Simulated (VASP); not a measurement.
Al3B2W:

```xyz
6
Lattice="4.9080 0.0000 0.0000 -2.4540 4.2504 0.0000 0.0000 0.0000 4.0266" Properties=species:S:1:pos:R:3 pbc="T T T"
Al    2.4540    0.0000    0.0000
Al   -1.2270    2.1252    0.0000
Al    1.2270    2.1252    0.0000
B     2.4540    1.4168    1.1798
B     0.0000    2.8336    2.8468
W     0.0000    0.0000    2.0133
```

The cell was generated, and may not be a known phase.

* Program: VASP 6.6.1
* Task: relaxation of cell and atoms
* Functional: PBE
* Potentials or basis: VASP PAW PBE potentials, release 64 (Al, B, W_sv)
* Cutoff: 500 eV
* k mesh: 4 × 4 × 4
* Occupations: gaussian, width 0.2 eV
* Spin: no spin polarisation

At the start: pressure 13.5 GPa; volume 14.00 Å³/atom.

Question: How do energy, volume and symmetry change on relaxing?

Answer: Over 12 steps the energy falls by 1100.5 meV/atom and the volume is 11.76 Å³/atom (-16.0 %); space group P-3m1 (No. 164, to 0.1 Å) before, P6/mmm (No. 191, to 0.1 Å).

The path:
| step | energy change (eV) | largest force (eV/Å) | pressure (GPa) | volume (Å³) |
| --- | --- | --- | --- | --- |
| 1 | 0.0000 | 7.1974 | 13.46 | 84.00 |
| 2 | -1.9175 | 1.0117 | -19.43 | 99.08 |
| 3 | -2.0681 | 1.8464 | -14.42 | 95.04 |
| 4 | -4.2461 | 2.2886 | -12.55 | 82.47 |
| 5 | -6.2598 | 0.6690 | 15.79 | 64.95 |
| 6 | -6.2539 | 1.5364 | 6.81 | 67.84 |
| 7 | -6.2919 | 1.1247 | 11.28 | 66.30 |
| 8 | -5.7686 | 3.4790 | 14.01 | 67.33 |
| 9 | -6.4783 | 0.1377 | 10.34 | 66.70 |
| 10 | -6.4935 | 0.1711 | -8.13 | 74.21 |
| 11 | -6.5947 | 0.0494 | -0.12 | 70.44 |
| 12 | -6.6029 | 0.0213 | 0.01 | 70.54 |

Final structure:
```yaml
crystal:
  lattice:
    - [4.97945, 0.00000, 0.00000]
    - [-2.48973, 4.31233, 0.00000]
    - [0.00000, 0.00000, 3.28524]
  atoms:
    - { symbol: Al, position: [0.50000, 0.00000, 0.00000] }
    - { symbol: Al, position: [0.00000, 0.50000, 0.00000] }
    - { symbol: Al, position: [0.50000, 0.50000, 0.00000] }
    - { symbol: B, position: [0.66667, 0.33333, 0.49959] }
    - { symbol: B, position: [0.33333, 0.66667, 0.50041] }
    - { symbol: W, position: [0.00000, 0.00000, 0.50000] }
```

Caveat: the k points lie up to 0.48 Å⁻¹ apart in the final cell, too coarse for converged energies and pressures of a metal; the volume moved by over 15 % at a fixed basis, so the end points are rough.

Cost: the PBE cell relaxation behind this (6 atoms in its input) took 3.6 min (wall time) on one MPI rank of Intel Xeon Platinum 8259CL (Skylake/Cascade Lake). The command was `mpirun -np 1 vasp_std > vasp.out`. The host was shared, so the time is rough.
